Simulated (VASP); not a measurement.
# Al3Si2I (P3m1) in VASP: notebook, part 2 of 2

VASP 6.6.1. The steps go on from the part before.

## 3. Relaxation of cell and atoms, PBE

This run uses another cell than the first one, of 20.83 Å³/atom.

Input file INCAR:

```
SYSTEM = Al3Si2I
ALGO     = Normal         ! electronic algorithm
EDIFF    = 1E-7           ! SCF threshold, eV
EDIFFG   = -0.08          ! ionic threshold
ENCUT    = 500            ! plane-wave cutoff, eV
GGA      = PE             ! functional
GGA_COMPAT= .False.      
IBRION   = 2              ! ionic algorithm
ISIF     = 3              ! what is computed and relaxed
ISMEAR   = 0              ! smearing method
LASPH    = .True.         ! aspherical terms in the spheres
LCHARG   = .False.        ! write CHGCAR
LREAL    = .False.        ! projectors in reciprocal space
LWAVE    = .False.        ! write WAVECAR
NELM     = 120            ! most SCF steps
NELMIN   = 4            
NSW      = 36             ! ionic steps
PREC     = Accurate       ! precision mode
SIGMA    = 0.15           ! smearing width, eV
```

Input file KPOINTS:

```
k-points
0
Gamma
  4 4 2
  0 0 0
```

Input file POSCAR:

```
Al3Si2I
1.0
    3.9139761500      0.0000000000      0.0000000000
   -1.9569880700      3.3896027700      0.0000000000
    0.0000000000      0.0000000000      9.4196357500
Al Si I
3 2 1
Direct
    0.0000000000      0.0000000000      0.9346625000
    0.6666666700      0.3333333300      0.5466662800
    0.3333333300      0.6666666700      0.6496797300
    0.0000000000      0.0000000000      0.6382661300
    0.3333333300      0.6666666700      0.4225824800
    0.6666666700      0.3333333300      0.8094419000
```

Potentials or basis: VASP PAW PBE potentials, release 64 (Al, Si, I).

Run with:

```bash
> cat potpaw_PBE.64/Al/POTCAR potpaw_PBE.64/Si/POTCAR potpaw_PBE.64/I/POTCAR > POTCAR
> mpirun -np 1 vasp_std > vasp.out
```

OUTCAR:

```text
SYSTEM = Al3Si2I
   EDIFF = 1E-7
   EDIFFG = -0.08
   ENCUT = 500
   GGA = PE
   IBRION = 2
   ISIF = 3
   ISMEAR = 0
   LASPH = .True.
   LREAL = .False.
   NELM = 120
   NELMIN = 4
   NSW = 36
   PREC = Accurate

 ion  position               nearest neighbor table
   1  0.000  0.000  0.935-   6 2.55   6 2.55   6 2.55   4 2.79
   2  0.667  0.333  0.547-   4 2.42   4 2.42   4 2.42   3 2.46   3 2.46   3 2.46   6 2.48   5 2.54
                             5 2.54   5 2.54
   3  0.333  0.667  0.650-   5 2.14   4 2.26   4 2.26   4 2.26   2 2.46   2 2.46   2 2.46   6 2.71
                             6 2.71   6 2.71
   4  0.000  0.000  0.638-   3 2.26   3 2.26   3 2.26   2 2.42   2 2.42   2 2.42   6 2.78   6 2.78
                             6 2.78   1 2.79   5 3.04   5 3.04   5 3.04
   5  0.333  0.667  0.423-   3 2.14   2 2.54   2 2.54   2 2.54   4 3.04   4 3.04   4 3.04
   6  0.667  0.333  0.809-   2 2.48   1 2.55   1 2.55   1 2.55   3 2.71   3 2.71   3 2.71   4 2.78
                             4 2.78   4 2.78

  LATTYP: Found a hexagonal cell.
 ALAT       =     3.9139761500
 C/A-ratio  =     2.4066666196

  Lattice vectors:

 A1 = (   3.9139761500,   0.0000000000,   0.0000000000)
 A2 = (  -1.9569880700,   3.3896027700,   0.0000000000)
 A3 = (   0.0000000000,   0.0000000000,   9.4196357500)

Analysis of symmetry for initial positions (statically):
=====================================================================
 Subroutine PRICEL returns:
 Original cell was already a primitive cell.

 Routine SETGRP: Setting up the symmetry group for a
 hexagonal supercell.

 Subroutine GETGRP returns: Found  6 space group operations
 (whereof  6 operations were pure point group operations)
 out of a pool of 24 trial point group operations.

The static configuration has the point symmetry C_3v.

Analysis of symmetry for dynamics (positions and initial velocities):
=====================================================================
 Subroutine PRICEL returns:
 Original cell was already a primitive cell.

 Routine SETGRP: Setting up the symmetry group for a
 hexagonal supercell.

 Subroutine GETGRP returns: Found  6 space group operations
 (whereof  6 operations were pure point group operations)
 out of a pool of 24 trial point group operations.

The dynamic configuration has the point symmetry C_3v.

 Subroutine INISYM returns: Found  6 space group operations
 (whereof  6 operations are pure point group operations),
 and found     1 'primitive' translations

----------------------------------------------------------------------------------------

                                     Primitive cell

  volume of cell :     124.9687

  direct lattice vectors                    reciprocal lattice vectors
     3.913976150  0.000000000  0.000000000     0.255494659  0.147509910  0.000000000
    -1.956988070  3.389602770  0.000000000     0.000000000  0.295019820  0.000000000
     0.000000000  0.000000000  9.419635750     0.000000000  0.000000000  0.106161218

  length of vectors
     3.913976150  3.913976143  9.419635750     0.295019820  0.295019820  0.106161218

  position of ions in fractional coordinates (direct lattice)
     0.000000000  0.000000000  0.934662500
     0.666666670  0.333333330  0.546666280
     0.333333330  0.666666670  0.649679730
     0.000000000  0.000000000  0.638266130
     0.333333330  0.666666670  0.422582480
     0.666666670  0.333333330  0.809441900

  ion indices of the primitive-cell ions
   primitive index   ion index
                 1           1
                 2           2
                 3           3
                 4           4
                 5           5
                 6           6

[... 29 lines left out ...]
  0.250000  0.000000  0.000000      6.000000
  0.500000  0.000000  0.000000      3.000000
  0.250000  0.250000  0.000000      6.000000
  0.000000  0.000000  0.500000      1.000000
  0.250000  0.000000  0.500000      6.000000
  0.500000  0.000000  0.500000      3.000000
  0.250000  0.250000  0.500000      6.000000
   k-points           NKPTS =      8   k-points in BZ     NKDIM =      8   number of bands    NBANDS=     16
   number of dos      NEDOS =    301   number of ions     NIONS =      6
   total plane-waves  NPLWV =  63000
   dimension x,y,z NGX =    30 NGY =   30 NGZ =   70
   dimension x,y,z NGXF=    60 NGYF=   60 NGZF=  140
   ions per type =               3   2   1
   NGX,Y,Z   is equivalent  to a cutoff of  12.74, 12.74, 12.35 a.u.
   NGXF,Y,Z  is equivalent  to a cutoff of  25.48, 25.48, 24.71 a.u.
 SYSTEM =  Al3Si2I
   PREC   = accura    normal or accurate (medium, high low for compatibility)
   ISTART =      0    job   : 0-new  1-cont  2-samecut
   ICHARG =      2    charge: 1-file 2-atom 10-const
   ISPIN  =      1    spin polarized calculation?
   LNONCOLLINEAR =      F non collinear calculations
   LSORBIT =      F    spin-orbit coupling
   LASPH  =      T    aspherical Exc in radial PAW
   ENCUT  =  500.0 eV  36.75 Ry    6.06 a.u.   7.14  7.14 17.17*2*pi/ulx,y,z
   NELM   =    120;   NELMIN=  4; NELMDL= -5     # of ELM steps
   EDIFF  = 0.1E-06   stopping-criterion for ELM
   LREAL  =      F    real-space projection
   EDIFFG = -.8E-01   stopping-criterion for IOM
   NSW    =     36    number of steps for IOM
   IBRION =      2    ionic relax: 0-MD 1-quasi-New 2-CG
   NFREE  =      1    steps in history (QN), initial steepest desc. (CG)
   ISIF   =      3    stress and relaxation
   ISYM   =      2    0-nonsym 1-usesym 2-fastsym
   POTIM  = 0.5000    time-step for ionic-motion
   TEBEG  =    0.0;   TEEND  =   0.0 temperature during run
   PSTRESS=    0.0 pullay stress
   NELECT =      24.0000    total number of electrons
   NUPDOWN=      -1.0000    fix difference up-down
   EMIN   =  10.00;   EMAX   =-10.00  energy-range for DOS
   EFERMI =   0.00;   METHOD = LEGACY
   ISMEAR =     0;   SIGMA  =   0.15  broadening in eV -4-tet -1-fermi 0-gaus
   EFERMI_NEDOS =   21; number of points for ismear=-14 and -15
   IALGO  =     38    algorithm
   IMIX   =      4    mixing-type and parameters
     AMIX     =   0.40;   BMIX     =  1.00
     AMIX_MAG =   1.60;   BMIX_MAG =  1.00
  volume/ion in A,a.u.               =      20.83       140.56
  Fermi-wavevector in a.u.,A,eV,Ry     =   0.944521  1.784886 12.138024  0.892120
  Thomas-Fermi vector in A             =   2.072334
   LORBIT       =      0    0 simple, 1 ext, 2 COOP (PROOUT), +10 PAW based schemes
   GGA     = PE    functional components
   LHFCALC =     F    Hartree Fock is set to
   AEXX    =    0.0000 exact exchange contribution
   IVDW    =     0    specifies the selected vdW correction
   LEPSILON=     F    determine dielectric tensor
   LRPA    =     F    only Hartree local field effects (RPA)
 conjugate gradient relaxation of ions
 non-spin polarized calculation
 Gauss-broadening in eV      SIGMA  =   0.15
  energy-cutoff  :      500.00
  volume of cell :      124.97
 maximum number of plane-waves:      3189
 NGX is ok and might be reduce to    30

--------------------------------------- Ionic step        1  -------------------------------------------

 number of electron      23.9999999 magnetization

 Free energy of the ion-electron system (eV)
  ---------------------------------------------------
  ext. energy  EPLUGINS =         0.00000000
  ---------------------------------------------------
  free energy    TOTEN  =       -12.65541068 eV

  energy without entropy =      -12.60212861  energy(sigma->0) =      -12.62876964

 E-fermi :   6.8191     XC(G=0):  -8.9839

 val. band max:        6.8097120907   @ k =   0.2500   0.0000   0.5000
 cond. band min:       7.0277456201   @ k =   0.2500   0.2500   0.0000
 fundamental gap:      0.2180335294
 Fermi energy:         6.8190529965

 k-point     1 :       0.0000    0.0000    0.0000
  band No.  band energies     occupation
      1     -11.2640      2.00000
      2      -6.2235      2.00000
      3      -2.2657      2.00000
      4       0.7619      2.00000
      5       0.7619      2.00000
      6       1.5736      2.00000
[... 254 lines left out ...]
  FREE ENERGIE OF THE ION-ELECTRON SYSTEM (eV)
  ---------------------------------------------------
  free  energy   TOTEN  =       -18.8812270692 eV

  energy  without entropy=      -18.8143412331  energy(sigma->0) =      -18.84778415

[... ionic steps 4 to 21 ...]

--------------------------------------- Ionic step       22  -------------------------------------------

 number of electron      24.0000000 magnetization

------------------------ aborting loop because EDIFF is reached ----------------------------------------
[... 75 lines left out ...]
--------------------------------------- Ionic step       24  -------------------------------------------

 number of electron      23.9999999 magnetization

 Free energy of the ion-electron system (eV)
  ---------------------------------------------------
  ext. energy  EPLUGINS =         0.00000000
  ---------------------------------------------------
  free energy    TOTEN  =       -20.94470238 eV

  energy without entropy =      -20.90642648  energy(sigma->0) =      -20.92556443

 E-fermi :   1.9815     XC(G=0):  -6.8708

 val. band max:        1.9691966300   @ k =   0.2500   0.0000   0.5000
 cond. band min:       2.2577992095   @ k =   0.5000   0.0000   0.0000
 fundamental gap:      0.2886025796
 Fermi energy:         1.9814560897

 k-point     1 :       0.0000    0.0000    0.0000
  band No.  band energies     occupation
      1     -11.7081      2.00000
      2      -8.3602      2.00000
      3      -5.7409      2.00000
      4      -3.5023      2.00000
      5      -0.8462      2.00000
      6      -0.3194      2.00000
[... 174 lines left out ...]
  FREE ENERGIE OF THE ION-ELECTRON SYSTEM (eV)
  ---------------------------------------------------
  free  energy   TOTEN  =       -20.9447023827 eV

  energy  without entropy=      -20.9064264756  energy(sigma->0) =      -20.92556443

 reached required accuracy - stopping structural energy minimisation
```

Wall time 8.1 min (1 thread of Intel Xeon (Emerald Rapids), shared host); peak memory 0.25 GiB.

What came out:

```
Free energy                           : -20.9447 eV
Relaxed cell                          : a = 4.204 Å, b = 4.204 Å, c = 14.496 Å, α = 90.00°, β = 90.00°, γ = 120.00°
Space group after relaxing (to 0.1 Å) : P3m1 (No. 156)
Energy gained by relaxing             : 1381.5 meV/atom
Ionic steps                           : 24
Pressure after relaxing               : -0.1 GPa
Largest force after relaxing          : 0.075 eV/Å
Band gap on the k mesh                : zero (bands 12 and 13 overlap by 0.31 eV)
```

Forces on the atoms (eV/Å):
```
Al   0.000  0.000  0.056
Al   0.000  0.000 -0.033
Al   0.000  0.000 -0.068
Si   0.000  0.000  0.017
Si   0.000  0.000  0.075
I    0.000  0.000 -0.046
```

Step by step:
```
step  energy change (eV)  largest force (eV/Å)  pressure (GPa)  volume (Å³)
   1              0.0000                4.8412           37.60       124.97
   2             -5.4986                1.3016           -4.06       235.81
   3             -6.2258                1.2717            0.00       188.85
   4             -6.2280                1.2434           -0.37       191.19
   5             -6.5014                1.0067           -0.20       191.28
   6             -7.1566                1.1204            0.68       191.06
   7             -6.8689                2.3621            6.08       188.68
   8             -7.3196                1.5569            2.25       190.42
   9             -7.5159                1.5984            1.61       196.88
  10             -7.9325                1.2769            0.00       216.27
  11             -8.0324                0.7110           -2.01       255.14
  12             -8.1174                0.5526           -1.36       237.70
  13             -8.2207                0.3962           -0.43       234.06
  14             -8.2213                0.3850           -0.35       233.79
  15             -8.2398                0.2527           -0.10       230.67
  16             -8.2455                0.2496            0.18       227.85
  17             -8.2550                0.1386           -0.01       228.24
  18             -8.2579                0.1796           -0.18       228.63
  19             -8.2658                0.1995           -0.03       226.56
  20             -8.2688                0.1945            0.17       224.50
  21             -8.2752                0.1337            0.05       224.54
  22             -8.2794                0.1560           -0.14       224.61
  23             -8.2860                0.1057           -0.11       223.46
  24             -8.2893                0.0750           -0.08       221.87
```

Final structure:
```yaml
crystal:
  lattice:
    - [4.20398, 0.00000, 0.00000]
    - [-2.10199, 3.64075, 0.00000]
    - [0.00000, 0.00000, 14.49570]
  atoms:
    - { symbol: Al, position: [0.00000, 0.00000, 0.99421] }
    - { symbol: Al, position: [0.66667, 0.33333, 0.47036] }
    - { symbol: Al, position: [0.33333, 0.66667, 0.61904] }
    - { symbol: Si, position: [0.00000, 0.00000, 0.61069] }
    - { symbol: Si, position: [0.33333, 0.66667, 0.43690] }
    - { symbol: I, position: [0.66667, 0.33333, 0.87011] }
```

Caveat: the k points lie up to 0.43 Å⁻¹ apart in the final cell; the volume moved by over 15 % at a fixed basis, so the end points are rough; semilocal functionals underestimate gaps, and a narrow one can read as zero; spin-orbit coupling is left out, which moves the levels of the heavy elements; the relaxation stopped at a loose force limit of 0.08 eV/Å, so its end isn't a converged minimum.

The gap in the log of VASP goes by the Fermi energy; the results here count the filled bands.